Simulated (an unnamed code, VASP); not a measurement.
Two plane-wave programs on Ge5P

File INCAR:

```
PREC = Accurate ; ENCUT = 600
EDIFF = 1E-7 ; ISMEAR = 0
SIGMA = 0.1 ; LREAL = F
LASPH = T ; NELM = 100
ALGO = Normal ; ISIF = 3
LWAVE = F ; LCHARG = F
GGA = PE ; IBRION = 2
NSW = 90 ; EDIFFG = -0.04
```

Contents of KPOINTS:

```
Automatic mesh
0
Gamma
  3 3 4
```

Contents of POSCAR:

```
Ge5P
1.0
    5.7585546500      0.0000000000      0.0000000000
   -2.8792773200      4.9870546100      0.0000000000
    0.0000000000      0.0000000000      5.4067585800
Ge P
5 1
Direct
    0.6825739700      0.0000000000      0.0000000000
    0.0000000000      0.6825739700      0.0000000000
    0.3174260300      0.3174260300      0.0000000000
    0.3333333300      0.6666666700      0.5000000000
    0.6666666700      0.3333333300      0.5000000000
    0.0000000000      0.0000000000      0.5000000000
```

Input for the unnamed code:

```yaml
crystal:
  lattice:
    - [5.75855465, 0.0, 0.0]
    - [-2.87927732, 4.98705461, 0.0]
    - [0.0, 0.0, 5.40675858]
  atoms:
    - { symbol: Ge, position: [0.68257397, 0.0, 0.0] }
    - { symbol: Ge, position: [0.0, 0.68257397, 0.0] }
    - { symbol: Ge, position: [0.31742603, 0.31742603, 0.0] }
    - { symbol: Ge, position: [0.33333333, 0.66666667, 0.5] }
    - { symbol: Ge, position: [0.66666667, 0.33333333, 0.5] }
    - { symbol: P, position: [0.0, 0.0, 0.5] }
basis:
  ecutwfc: 420
kpoints:
  mp_grid: { grid: [3, 3, 4] }
hamiltonian:
  xc: pbe
scf:
  occupations: { method: gaussian, width: 0.1 }
  lower_state_search: "off"
output:
  forces: true
  stress: true
  eigenvalues: true
relax:
  adjacent_minimum: "off"
  f_tol: 0.04
  max_steps: 70
  cell: { stress_tol: 0.4 }
```

Change from the starting cell: species swapped into the Sr5Mg type (P-62m, No. 189).

Alike in both runs: task relaxation of cell and atoms; functional PBE; k mesh 3 × 3 × 4; occupations gaussian, width 0.1 eV; no spin polarisation.

|  | VASP | unnamed code |
| --- | --- | --- |
| version | VASP 6.6.1 | unnamed code |
| potentials or method | VASP PAW PBE potentials, release 64 (Ge_d, P), cutoff 600 eV | scalar-relativistic, plane waves, PAW |
| valence electrons in the cell | 75 | 75 |

The unnamed code gave:

| Quantity | Value |
| --- | --- |
| gap on the k mesh at the Fermi level, each at its own relaxed structure (eV) | none |
| relaxed volume (Å³/atom) | 18.52 |
| relaxed cell length with the largest relative difference (Å) | 4.998 |

Problem. Which values does VASP return?

Solution. gap on the k mesh at the Fermi level, each at its own relaxed structure (eV): none; relaxed volume (Å³/atom): 18.52; relaxed cell length with the largest relative difference (Å): 4.994.

A gap of «none» marks a metal or a gap that the smearing closes.

The k mesh is coarse, so the values compare programs but aren't converged. Noted on VASP's run: the volume moved by over 15 %.

Cost of the runs:

- unnamed code: 52 s of wall time on 1 thread of an Intel Xeon at 2.5 GHz (Skylake/Cascade Lake), started by `dft run input.yaml --threads 1 --pin off --max-ram 2560MiB --backend cpu --events-out ev --progress --plain --runs-dir out`.

Each time is that of a single run on a shared host, so it is rough. The unnamed code's time covers its whole relaxation, of 6 steps. The unnamed code was a development build.
